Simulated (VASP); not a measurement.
# SbAs in VASP: notebook, part 2 of 2

VASP 6.6.1.

## (3) Relaxation of cell and atoms, PBE

This run uses another cell than the first one.

The input, INCAR:

```
  PREC = Accurate
  ENCUT = 500
  EDIFF = 1E-7
  ISMEAR = -1
  SIGMA = 0.02
  LREAL = F
  LASPH = T
  NELM = 120
  ALGO = Normal
  ISIF = 3
  LWAVE = F
  LCHARG = F
  LDIPOL = T
  IDIPOL = 3
  DIPOL = 0.5 0.5 0.500
  GGA = PE
  IBRION = 2
  NSW = 80
  EDIFFG = -0.01
  GGA_COMPAT = F
  NELMIN = 4
  NELMDL = -8
```

The input, KPOINTS:

```
Automatic mesh
0
Gamma
  9 9 1
```

The input, POSCAR:

```
SbAs
1.0
    3.8700000000      0.0000000000      0.0000000000
    0.0000000000      3.8700000000      0.0000000000
    0.0000000000      0.0000000000     22.0000000000
As Sb
1 1
Direct
    0.0000000000      0.0000000000      0.5000000000
    0.5000000000      0.5000000000      0.5000000000
```

Potentials or basis: VASP PAW PBE potentials, release 64 (As, Sb).

The run is started by

```console
> cat potpaw_PBE.64/As/POTCAR potpaw_PBE.64/Sb/POTCAR > POTCAR
> mpirun -np 1 vasp_std > vasp.out
```

OUTCAR:

```text
PREC = Accurate
   ENCUT = 500
   EDIFF = 1E-7
   ISMEAR = -1
   LREAL = F
   LASPH = T
   NELM = 120
   ISIF = 3
   GGA = PE
   IBRION = 2
   NSW = 80
   EDIFFG = -0.01
   NELMIN = 4
   NELMDL = -8

 ion  position               nearest neighbor table
   1  0.000  0.000  0.500-   2 2.74   2 2.74   2 2.74   2 2.74
   2  0.500  0.500  0.500-   1 2.74   1 2.74   1 2.74   1 2.74

  LATTYP: Found a simple tetragonal cell.
 ALAT       =     3.8700000000
 C/A-ratio  =     5.6847545220

  Lattice vectors:

 A1 = (   3.8700000000,   0.0000000000,   0.0000000000)
 A2 = (   0.0000000000,   3.8700000000,   0.0000000000)
 A3 = (   0.0000000000,   0.0000000000,  22.0000000000)

Analysis of symmetry for initial positions (statically):
=====================================================================
 Subroutine PRICEL returns:
 Original cell was already a primitive cell.

 Routine SETGRP: Setting up the symmetry group for a
 simple tetragonal supercell.

 Subroutine GETGRP returns: Found 16 space group operations
 (whereof 16 operations were pure point group operations)
 out of a pool of 16 trial point group operations.

The static configuration has the point symmetry D_4h.

[... 221 lines left out ...]

 number of electron      10.0000000 magnetization

 dipolmoment           0.000000      0.000000     -0.000000 electrons x Angstroem

 Free energy of the ion-electron system (eV)
  ---------------------------------------------------
  ext. energy  EPLUGINS =         0.00000000
  ---------------------------------------------------
  free energy    TOTEN  =        -7.73342392 eV

  energy without entropy =       -7.72940681  energy(sigma->0) =       -7.73141536

 E-fermi :  -3.1704     XC(G=0):  -2.0634

 val. band max:       -3.3213202560   @ k =   0.4444   0.2222   0.0000
 cond. band min:      -3.1618535197   @ k =   0.2222   0.1111   0.0000
 fundamental gap:      0.1594667363
 Fermi energy:        -3.1704187456

 k-point     1 :       0.0000    0.0000    0.0000
  band No.  band energies     occupation
      1     -15.9335      2.00000
      2      -8.4023      2.00000
      3      -6.3258      2.00000
      4      -5.9628      2.00000
      5      -5.9628      2.00000
      6      -0.3361      0.00000
      7       0.2870      0.00000
      8       0.6601      0.00000
      9       1.4325      0.00000
[... 157 lines left out ...]
 k-point    15 :       0.4444    0.4444    0.0000
  band No.  band energies     occupation
      1     -13.2096      2.00000
      2     -11.6787      2.00000
      3      -8.5833      2.00000
      4      -8.2299      2.00000
      5      -3.5184      2.00000
      6      -3.0372      0.00255
      7       1.6951      0.00000
      8       1.9180      0.00000
      9       3.9292      0.00000

------------------------ aborting loop because EDIFF is reached ----------------------------------------

 vacuum level on the upper side and lower side of the slab       (xc-potential included)        -0.012        -0.012

  FORCE on cell =-STRESS in cart. coord.  units (eV):
  Direction    XX          YY          ZZ          XY          YZ          ZX
  --------------------------------------------------------------------------------------
  -------------------------------------------------------------------------------------
  Total        0.0092848      0.0092848     -0.0019365      0.0000000     -0.0000000      0.0000000
  in kB        0.0442772      0.0442772     -0.0092347      0.0000000     -0.0000000      0.0000000
  external PRESSURE =       0.0264399 kB  Pullay stress =       0.0000000 kB
[... 17 lines left out ...]
  FREE ENERGIE OF THE ION-ELECTRON SYSTEM (eV)
  ---------------------------------------------------
  free  energy   TOTEN  =        -7.7334239155 eV

  energy  without entropy=       -7.7294068062  energy(sigma->0) =       -7.73141536

 reached required accuracy - stopping structural energy minimisation

 vacuum level on the upper side and lower side of the slab         1.655         1.655
```

CONTCAR:

```text
SbAs
   1.00000000000000
     3.9079216876037330    0.0000000000000000    0.0000000000000000
     0.0000000000000000    3.9079216876037330   -0.0000000000000000
     0.0000000000000000   -0.0000000000000000   21.9993634508471771
  As              Sb
     1     1
Direct
     0.0000000000000000    0.0000000000000000    0.5000000000000000
     0.5000000000000000    0.5000000000000000    0.5000000000000000

  0.00000000E+00  0.00000000E+00  0.00000000E+00
  0.00000000E+00  0.00000000E+00  0.00000000E+00
```

It took 2.7 min on 1 thread of Intel Xeon 8481C, shared host; peak memory 0.39 GiB.

Results:

- Free energy: -7.7334 eV
- Relaxed cell: a = 3.908 Å, b = 3.908 Å, c = 21.999 Å, α = 90.00°, β = 90.00°, γ = 90.00°
- Space group after relaxing (to 0.1 Å): P4/mmm (No. 123)
- Energy gained by relaxing: 3.0 meV/atom
- Ionic steps: 3
- Band gap on the k mesh: zero (bands 5 and 6 overlap by 0.79 eV)

The path:
| step | energy change (eV) | largest force (eV/Å) | pressure (GPa) | volume (Å³) |
| --- | --- | --- | --- | --- |
| 1 | 0.0000 | 0.0000 | 0.20 | 329.49 |
| 2 | -0.0044 | 0.0000 | -0.11 | 339.39 |
| 3 | -0.0061 | 0.0000 | 0.00 | 335.97 |

Final structure:
```cif
data_structure
_symmetry_space_group_name_H-M 'P 1'
_symmetry_Int_Tables_number 1
_cell_length_a 3.9079
_cell_length_b 3.9079
_cell_length_c 21.9994
_cell_angle_alpha 90.000
_cell_angle_beta 90.000
_cell_angle_gamma 90.000
_cell_volume 335.97
loop_
_atom_site_label
_atom_site_type_symbol
_atom_site_fract_x
_atom_site_fract_y
_atom_site_fract_z
_atom_site_occupancy
As1 As 0.00000 0.00000 0.50000 1
Sb1 Sb 0.50000 0.50000 0.50000 1
```

Caveat: the relaxation moved the vacuum too, so the length across it says nothing of the material; spin-orbit coupling is left out, which moves the levels of the heavy elements.

The gap in the log of VASP goes by the Fermi energy; the results here count the filled bands.